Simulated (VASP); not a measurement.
Ga4Sb3N, 8 atoms in the cell. The structure is trigonal, space group P3m1 (No. 156). Conventional cell: a = 4.097 Å, b = 4.097 Å, c = 13.436 Å, α = 90.00°, β = 90.00°, γ = 120.00°. Within 2.5 Å of N (site symmetry 3m) lie 4 Ga at 1.92 to 2.40 Å. Sb (site symmetry 3m) has 4 Ga at 2.58 to 2.65 Å within 3.4 Å. Sb (site symmetry 3m) has 5 Ga at 2.62 to 3.47 Å within 3.5 Å. Sb (site symmetry 3m) has 4 Ga at 2.57 to 2.68 Å within 3.4 Å. Within 2.5 Å of Ga (site symmetry 3m) lie 1 N at 1.92 Å. Within 3.4 Å of Ga (site symmetry 3m) lie 4 Sb at 2.57 to 2.65 Å. Within 3.4 Å of Ga (site symmetry 3m) lie 4 Sb at 2.58 to 2.62 Å. Ga (site symmetry 3m) has 3 N at 2.40 Å and 1 Sb at 2.68 Å within 3.2 Å. 

| Quantity | Value |
| --- | --- |
| Program | VASP 6.6.1 |
| Task | single point |
| Functional | PBE |
| Potentials or basis | VASP PAW PBE potentials, release 64 (N, Sb, Ga_d) |
| Cutoff | 520 eV |
| k mesh | 12 × 12 × 2 |
| Occupations | fermi-dirac, width 0.02 eV |
| Spin | no spin polarisation |
| Dipole correction | no |
| Further INCAR settings | ALGO = Normal; EDIFF = 1e-06; NBANDS = 46 |

Potentials or basis: VASP PAW PBE potentials, release 64 (N, Sb, Ga_d).

The run is started by

```bash
$ cat potpaw_PBE.64/N/POTCAR potpaw_PBE.64/Sb/POTCAR potpaw_PBE.64/Ga_d/POTCAR > POTCAR
$ mpirun -np 1 vasp_std > vasp.out
```

Hardware: 1 thread of AMD EPYC 9R45 96-Core Processor (Zen 5) (shared host).

**Question.** How long does it take, and how much memory?

**Answer.** Run time: 3.7 min on 1 thread of AMD EPYC 9R45 96-Core Processor (Zen 5) (shared host), peak memory 0.43 GiB. Counts: scf iterations 17, k points 38.
